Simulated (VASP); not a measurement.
# SnO (Pm-3m) in VASP: electric field gradients with PBE

Aim: the electric field gradients of SnO with PBE.

Everything below comes from runs of VASP 6.6.1. Logs are shortened: lines on timing, memory, paths and dates and some standing lists are left out, and cuts for length are marked.

## 1. The cell of the first run

Symmetry: Pm-3m, No. 221, cubic system. Conventional cell: a = 3.132 Å, b = 3.132 Å, c = 3.132 Å, α = 90.00°, β = 90.00°, γ = 90.00°. Within 3.6 Å of Sn (site symmetry m-3m) lie 8 O at 2.71 Å and 6 Sn at 3.13 Å. O (site symmetry m-3m) has 8 Sn at 2.71 Å and 6 O at 3.13 Å within 3.6 Å.

## 2. Electric field gradients, PBE

Contents of INCAR:

```
SYSTEM = SnO
PREC = Accurate
ENCUT = 520
EDIFF = 1E-8
ISMEAR = -1
SIGMA = 0.05
LREAL = .False.
LASPH = .True.
NELM = 120
ALGO = Normal
ISIF = 2
LWAVE = .False.
LCHARG = .False.
GGA = PE
LEFG = .True.
NBANDS = 17
GGA_COMPAT = .False.
```

Contents of KPOINTS:

```
regular mesh
0
Gamma
  9 9 9
  0 0 0
```

Contents of POSCAR:

```
SnO
1.0
    3.1319300000      0.0000000000      0.0000000000
    0.0000000000      3.1319300000      0.0000000000
    0.0000000000      0.0000000000      3.1319300000
Sn O
1 1
Direct
    0.0000000000      0.0000000000      0.0000000000
    0.5000000000      0.5000000000      0.5000000000
```

Potentials or basis: VASP PAW PBE potentials, release 64 (Sn_d, O).

Started as:

```console
$ cat potpaw_PBE.64/Sn_d/POTCAR potpaw_PBE.64/O/POTCAR > POTCAR
$ mpirun -np 1 vasp_std > vasp.out
```

OUTCAR:

```text
SYSTEM = SnO
   PREC = Accurate
   ENCUT = 520
   EDIFF = 1E-8
   ISMEAR = -1
   LREAL = .False.
   LASPH = .True.
   NELM = 120
   ISIF = 2
   GGA = PE

 ion  position               nearest neighbor table
   1  0.000  0.000  0.000-   2 2.71   2 2.71   2 2.71   2 2.71   2 2.71   2 2.71   2 2.71   2 2.71

   2  0.500  0.500  0.500-   1 2.71   1 2.71   1 2.71   1 2.71   1 2.71   1 2.71   1 2.71   1 2.71

  LATTYP: Found a simple cubic cell.
 ALAT       =     3.1319300000

  Lattice vectors:

 A1 = (   3.1319300000,   0.0000000000,   0.0000000000)
 A2 = (   0.0000000000,   3.1319300000,   0.0000000000)
 A3 = (   0.0000000000,   0.0000000000,   3.1319300000)

Analysis of symmetry for initial positions (statically):
=====================================================================
 Subroutine PRICEL returns:
 Original cell was already a primitive cell.

 Routine SETGRP: Setting up the symmetry group for a
 simple cubic supercell.

 Subroutine GETGRP returns: Found 48 space group operations
 (whereof 48 operations were pure point group operations)
 out of a pool of 48 trial point group operations.

The static configuration has the point symmetry O_h .

Analysis of symmetry for dynamics (positions and initial velocities):
=====================================================================
 Subroutine PRICEL returns:
 Original cell was already a primitive cell.

 Routine SETGRP: Setting up the symmetry group for a
 simple cubic supercell.

 Subroutine GETGRP returns: Found 48 space group operations
 (whereof 48 operations were pure point group operations)
 out of a pool of 48 trial point group operations.

The dynamic configuration has the point symmetry O_h .

 Subroutine INISYM returns: Found 48 space group operations
 (whereof 48 operations are pure point group operations),
 and found     1 'primitive' translations

----------------------------------------------------------------------------------------

                                     Primitive cell

  volume of cell :      30.7211

  direct lattice vectors                    reciprocal lattice vectors
     3.131930000  0.000000000  0.000000000     0.319291938  0.000000000  0.000000000
     0.000000000  3.131930000  0.000000000     0.000000000  0.319291938  0.000000000
     0.000000000  0.000000000  3.131930000     0.000000000  0.000000000  0.319291938

  length of vectors
     3.131930000  3.131930000  3.131930000     0.319291938  0.319291938  0.319291938

  position of ions in fractional coordinates (direct lattice)
     0.000000000  0.000000000  0.000000000
     0.500000000  0.500000000  0.500000000

  ion indices of the primitive-cell ions
   primitive index   ion index
                 1           1
                 2           2

----------------------------------------------------------------------------------------

 KPOINTS: regular mesh

Automatic generation of k-mesh.
 Grid dimensions read from file:
 generate k-points for:    9    9    9

 Generating k-lattice:

  Cartesian coordinates                     Fractional coordinates (reciprocal lattice)
     0.035476882  0.000000000  0.000000000     0.111111111  0.000000000  0.000000000
     0.000000000  0.035476882  0.000000000     0.000000000  0.111111111  0.000000000
     0.000000000  0.000000000  0.035476882     0.000000000  0.000000000  0.111111111

  Length of vectors
     0.035476882  0.035476882  0.035476882

  Shift w.r.t. Gamma in fractional coordinates (k-lattice)
     0.000000000  0.000000000  0.000000000

 Subroutine IBZKPT returns following result:
 ===========================================

 Found     35 irreducible k-points:

 Following reciprocal coordinates:
            Coordinates               Weight
  0.000000  0.000000  0.000000      1.000000
  0.111111  0.000000  0.000000      6.000000
  0.222222  0.000000  0.000000      6.000000
  0.333333  0.000000  0.000000      6.000000
  0.444444  0.000000  0.000000      6.000000
  0.111111  0.111111  0.000000     12.000000
[... 16 lines left out ...]
  0.333333  0.333333  0.111111     24.000000
  0.444444  0.333333  0.111111     48.000000
 [... further k-points ...]
   k-points           NKPTS =     35   k-points in BZ     NKDIM =     35   number of bands    NBANDS=     17
   number of dos      NEDOS =    301   number of ions     NIONS =      2
   total plane-waves  NPLWV =  13824
   dimension x,y,z NGX =    24 NGY =   24 NGZ =   24
   dimension x,y,z NGXF=    48 NGYF=   48 NGZF=   48
   ions per type =               1   1
   NGX,Y,Z   is equivalent  to a cutoff of  12.74, 12.74, 12.74 a.u.
   NGXF,Y,Z  is equivalent  to a cutoff of  25.48, 25.48, 25.48 a.u.
 SYSTEM =  SnO
   PREC   = accura    normal or accurate (medium, high low for compatibility)
   ISTART =      0    job   : 0-new  1-cont  2-samecut
   ICHARG =      2    charge: 1-file 2-atom 10-const
   ISPIN  =      1    spin polarized calculation?
   LNONCOLLINEAR =      F non collinear calculations
   LSORBIT =      F    spin-orbit coupling
   LASPH  =      T    aspherical Exc in radial PAW
   ENCUT  =  520.0 eV  38.22 Ry    6.18 a.u.   5.82  5.82  5.82*2*pi/ulx,y,z
   NELM   =    120;   NELMIN=  2; NELMDL= -5     # of ELM steps
   EDIFF  = 0.1E-07   stopping-criterion for ELM
   LREAL  =      F    real-space projection
   EDIFFG = 0.1E-06   stopping-criterion for IOM
   NSW    =      0    number of steps for IOM
   IBRION =     -1    ionic relax: 0-MD 1-quasi-New 2-CG
   NFREE  =      0    steps in history (QN), initial steepest desc. (CG)
   ISIF   =      2    stress and relaxation
   ISYM   =      2    0-nonsym 1-usesym 2-fastsym
   POTIM  = 0.5000    time-step for ionic-motion
   TEBEG  =    0.0;   TEEND  =   0.0 temperature during run
   PSTRESS=    0.0 pullay stress
   NELECT =      20.0000    total number of electrons
   NUPDOWN=      -1.0000    fix difference up-down
   EMIN   =  10.00;   EMAX   =-10.00  energy-range for DOS
   EFERMI =   0.00;   METHOD = LEGACY
   ISMEAR =    -1;   SIGMA  =   0.05  broadening in eV -4-tet -1-fermi 0-gaus
   EFERMI_NEDOS =   21; number of points for ismear=-14 and -15
   IALGO  =     38    algorithm
   IMIX   =      4    mixing-type and parameters
     AMIX     =   0.40;   BMIX     =  1.00
     AMIX_MAG =   1.60;   BMIX_MAG =  1.00
  volume/ion in A,a.u.               =      15.36       103.66
  Fermi-wavevector in a.u.,A,eV,Ry     =   1.418860  2.681256 27.390743  2.013163
  Thomas-Fermi vector in A             =   2.539941
   LORBIT       =      0    0 simple, 1 ext, 2 COOP (PROOUT), +10 PAW based schemes
   GGA     = PE    functional components
   LHFCALC =     F    Hartree Fock is set to
   AEXX    =    0.0000 exact exchange contribution
   IVDW    =     0    specifies the selected vdW correction
   LEPSILON=     F    determine dielectric tensor
   LRPA    =     F    only Hartree local field effects (RPA)
 non-spin polarized calculation
  energy-cutoff  :      520.00
  volume of cell :       30.72
 maximum number of plane-waves:       849
 NGX is ok and might be reduce to    24

 number of electron      19.9999986 magnetization

 Free energy of the ion-electron system (eV)
  ---------------------------------------------------
  ext. energy  EPLUGINS =         0.00000000
  ---------------------------------------------------
  free energy    TOTEN  =        -9.84293865 eV

  energy without entropy =       -9.84265095  energy(sigma->0) =       -9.84279480

 E-fermi :   8.0851     XC(G=0): -11.2660

 val. band max:        7.8371419465   @ k =   0.4444   0.1111   0.1111
 cond. band min:       8.3092829566   @ k =   0.4444   0.4444   0.4444
 fundamental gap:      0.4721410101
 Fermi energy:         8.0851191125

 k-point     1 :       0.0000    0.0000    0.0000
  band No.  band energies     occupation
      1     -13.7045      2.00000
      2     -13.7045      2.00000
      3     -13.3560      2.00000
      4     -13.3560      2.00000
      5     -13.3560      2.00000
      6      -9.8607      2.00000
[... 9 lines left out ...]
     16      26.7346      0.00000
     17      27.5505      0.00000

 k-point     2 :       0.1111    0.0000    0.0000
  band No.  band energies     occupation
      1     -13.7028      2.00000
      2     -13.6752      2.00000
      3     -13.3663      2.00000
      4     -13.3663      2.00000
      5     -13.3552      2.00000
      6      -9.7908      2.00000
[... 9 lines left out ...]
     16      25.9047      0.00000
     17      26.7381      0.00000

 k-point     3 :       0.2222    0.0000    0.0000
  band No.  band energies     occupation
      1     -13.6983      2.00000
      2     -13.6007      2.00000
      3     -13.3920      2.00000
      4     -13.3920      2.00000
      5     -13.3531      2.00000
      6      -9.6041      2.00000
[... 9 lines left out ...]
     16      23.6194      0.00000
     17      25.8299      0.00000

 k-point     4 :       0.3333    0.0000    0.0000
  band No.  band energies     occupation
      1     -13.6932      2.00000
      2     -13.5160      2.00000
      3     -13.4211      2.00000
      4     -13.4211      2.00000
      5     -13.3506      2.00000
      6      -9.3738      2.00000
[... 9 lines left out ...]
     16      22.3882      0.00000
     17      25.4368      0.00000
[... 343 lines left out ...]
      1     -13.5948      2.00000
      2     -13.5147      2.00000
      3     -13.4505      2.00000
      4     -13.4060      2.00000
      5     -13.3923      2.00000
      6      -8.9403      2.00000
[... 9 lines left out ...]
     16      23.0811      0.00000
     17      24.7368      0.00000

 k-point    23 :       0.3333    0.3333    0.1111
  band No.  band energies     occupation
      1     -13.5681      2.00000
      2     -13.5383      2.00000
      3     -13.4278      2.00000
      4     -13.4236      2.00000
      5     -13.3972      2.00000
      6      -8.8951      2.00000
[... 9 lines left out ...]
     16      22.7906      0.00000
     17      24.0511      0.00000

 k-point    24 :       0.4444    0.3333    0.1111
  band No.  band energies     occupation
      1     -13.5711      2.00000
      2     -13.5555      2.00000
      3     -13.4443      2.00000
      4     -13.4218      2.00000
      5     -13.3475      2.00000
      6      -8.7659      2.00000
[... 9 lines left out ...]
     16      23.0663      0.00000
     17      24.1375      0.00000

 [... further k-points ...]

------------------------ aborting loop because EDIFF is reached ----------------------------------------

  FORCE on cell =-STRESS in cart. coord.  units (eV):
  Direction    XX          YY          ZZ          XY          YZ          ZX
  --------------------------------------------------------------------------------------
  -------------------------------------------------------------------------------------
  Total       -0.0045504     -0.0045504     -0.0045504      0.0000000     -0.0000000      0.0000000
  in kB       -0.2373157     -0.2373157     -0.2373157      0.0000000     -0.0000000      0.0000000
  external PRESSURE =      -0.2373157 kB  Pullay stress =       0.0000000 kB

 VOLUME and BASIS-vectors are now :
 -----------------------------------------------------------------------------
  energy-cutoff  :      520.00
  volume of cell :       30.72
      direct lattice vectors                 reciprocal lattice vectors
     3.131930000  0.000000000  0.000000000     0.319291938  0.000000000  0.000000000
     0.000000000  3.131930000  0.000000000     0.000000000  0.319291938  0.000000000
     0.000000000  0.000000000  3.131930000     0.000000000  0.000000000  0.319291938

 POSITION                                       TOTAL-FORCE (eV/Angst)
 -----------------------------------------------------------------------------------
      0.00000      0.00000      0.00000         0.000000      0.000000      0.000000
      1.56597      1.56597      1.56597         0.000000      0.000000      0.000000
 -----------------------------------------------------------------------------------
    total drift:                                0.000000      0.000000     -0.000000

  FREE ENERGIE OF THE ION-ELECTRON SYSTEM (eV)
  ---------------------------------------------------
  free  energy   TOTEN  =        -9.8429386494 eV

  energy  without entropy=       -9.8426509541  energy(sigma->0) =       -9.84279480

 Electric field gradients (V/A^2)
---------------------------------------------------------------------
 ion       V_xx      V_yy      V_zz      V_xy      V_xz      V_yz
---------------------------------------------------------------------
   1      -0.000    -0.000     0.000     0.000     0.000    -0.000
   2       0.000    -0.000     0.000    -0.000     0.000     0.000
---------------------------------------------------------------------

 Electric field gradients after diagonalization (V/A^2)
 (convention: |V_zz| > |V_xx| > |V_yy|)
----------------------------------------------------------------------
 ion       V_xx      V_yy      V_zz     asymmetry (V_yy - V_xx)/ V_zz
----------------------------------------------------------------------
   1      -0.000    -0.000     0.000       0.593
   2      -0.000     0.000     0.000       0.566
----------------------------------------------------------------------

           NMR quadrupolar parameters

 Cq : quadrupolar parameter    Cq=e*Q*V_zz/h
 eta: asymmetry parameters     (V_yy - V_xx)/ V_zz
 Q  : nuclear electric quadrupole moment in mb (millibarn)
----------------------------------------------------------------------
 ion       Cq(MHz)       eta       Q (mb)
----------------------------------------------------------------------
   1       0.000       0.593       1.000
   2       0.000       0.566       1.000
----------------------------------------------------------------------
```

Wall time 9.7 s (1 thread of Intel Xeon 8481C, shared host); peak memory 0.14 GiB.

Results:

```
Free energy                             : -9.8429 eV
Pressure                                : 0.0 GPa
Band gap on the k mesh                  : 0.47 eV (least direct gap 0.92 eV)
Largest electric field gradient by atom : under 0.05 V/Å² on every atom
```

Caveat: semilocal functionals underestimate gaps, and a narrow one can read as zero; spin-orbit coupling is left out, which moves the levels of the heavy elements; an odd mesh through Γ misses points on the zone boundary, where band edges can lie.
